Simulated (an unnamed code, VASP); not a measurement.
**HfBBr4: VASP beside the unnamed code**

Contents of INCAR:

```
SYSTEM = HfBBr4
PREC = Accurate
ENCUT = 500
EDIFF = 1E-6
ISMEAR = 0
SIGMA = 0.2
LREAL = .False.
LASPH = .True.
NELM = 120
ALGO = Normal
ISIF = 2
LWAVE = .False.
LCHARG = .False.
GGA = PE
NBANDS = 53
GGA_COMPAT = .False.
```

File KPOINTS:

```
Automatic mesh
0
Gamma
  6 4 4
  0 0 0
```

POSCAR

```
HfBBr4
1.0
   -4.7015236646      0.0000000000      0.0000000000
    0.0000000000      0.0000000000     -6.8495311080
    0.0000000000     -9.4030473293      0.0000000000
Hf B Br
2 2 8
Direct
    1.0000000000      1.0000000000      0.5000000000
    1.0000000000      1.0000000000      0.0000000000
    0.5000000000      0.5000000000      0.7500000000
    0.5000000000      0.5000000000      0.2500000000
    0.5000000000      0.7632302051      1.0000000000
    0.5000000000      0.7632302051      0.5000000000
    1.0000000000      0.2367697949      0.7500000000
    1.0000000000      0.2367697949      0.2500000000
    0.5000000000      0.2367697949      1.0000000000
    0.5000000000      0.2367697949      0.5000000000
    1.0000000000      0.7632302051      0.7500000000
    1.0000000000      0.7632302051      0.2500000000
```

Input for the unnamed code:

```yaml
crystal:
  lattice:
    - [-4.7015236646, 0.0, 0.0]
    - [0.0, 0.0, -6.849531108]
    - [0.0, -9.4030473293, 0.0]
  atoms:
    - { symbol: Hf, position: [1.0, 1.0, 0.5] }
    - { symbol: Hf, position: [1.0, 1.0, 0.0] }
    - { symbol: B, position: [0.5, 0.5, 0.75] }
    - { symbol: B, position: [0.5, 0.5, 0.25] }
    - { symbol: Br, position: [0.5, 0.7632302051, 1.0] }
    - { symbol: Br, position: [0.5, 0.7632302051, 0.5] }
    - { symbol: Br, position: [1.0, 0.2367697949, 0.75] }
    - { symbol: Br, position: [1.0, 0.2367697949, 0.25] }
    - { symbol: Br, position: [0.5, 0.2367697949, 1.0] }
    - { symbol: Br, position: [0.5, 0.2367697949, 0.5] }
    - { symbol: Br, position: [1.0, 0.7632302051, 0.75] }
    - { symbol: Br, position: [1.0, 0.7632302051, 0.25] }
basis:
  ecutwfc: 420
kpoints:
  mp_grid: { grid: [6, 4, 4] }
hamiltonian:
  xc: pbe
scf:
  occupations: { method: gaussian, width: 0.2 }
  lower_state_search: "off"
output:
  forces: true
  stress: true
  eigenvalues: true
```

Alike in both runs: task single point; functional PBE; k mesh 6 × 4 × 4; occupations gaussian, width 0.2 eV; no spin polarisation.

```csv
,VASP,unnamed code
version,VASP 6.6.1,unnamed code
potentials or method,"VASP PAW PBE potentials, release 64 (Hf_pv, B, Br)","scalar-relativistic, plane waves, PAW"
plane-wave cutoff (eV),500,420
valence electrons in the cell,82,114
```

VASP gave:

| Item | Value |
| --- | --- |
| gap on the k mesh at the Fermi level (eV) | none |
| pressure (GPa) | -0.2 |
| rms of the force components (eV/Å) | 0.017 |

What did the unnamed code give for the same quantities?

gap on the k mesh at the Fermi level (eV): none; pressure (GPa): 0.0; rms of the force components (eV/Å): 0.003.

Atom by atom the forces differ by 0.013 eV/Å (rms over components). A gap of «none» marks a metal or a gap that the smearing closes. VASP's potentials hold 82 valence electrons a cell and the unnamed code's 114, so a difference there can come from the potentials and not from the codes.

Neither program's run includes spin-orbit coupling.

Run times:

|  | VASP | unnamed code |
| --- | --- | --- |
| wall time | not given | 55 s |
| run on | 1 core | 1 thread |
| processor | Intel Xeon 8259CL | Arm Neoverse V1 |
| launch command | `mpirun -np 1 vasp_std > vasp.out` | `dft run input.yaml --threads 1 --pin off --max-ram 2048MiB --backend cpu --events-out ev --progress --plain --runs-dir out` |

Each run was timed once on a host shared with other jobs, which can slow it. A time includes anything else that the run computed. The unnamed code was a development build.
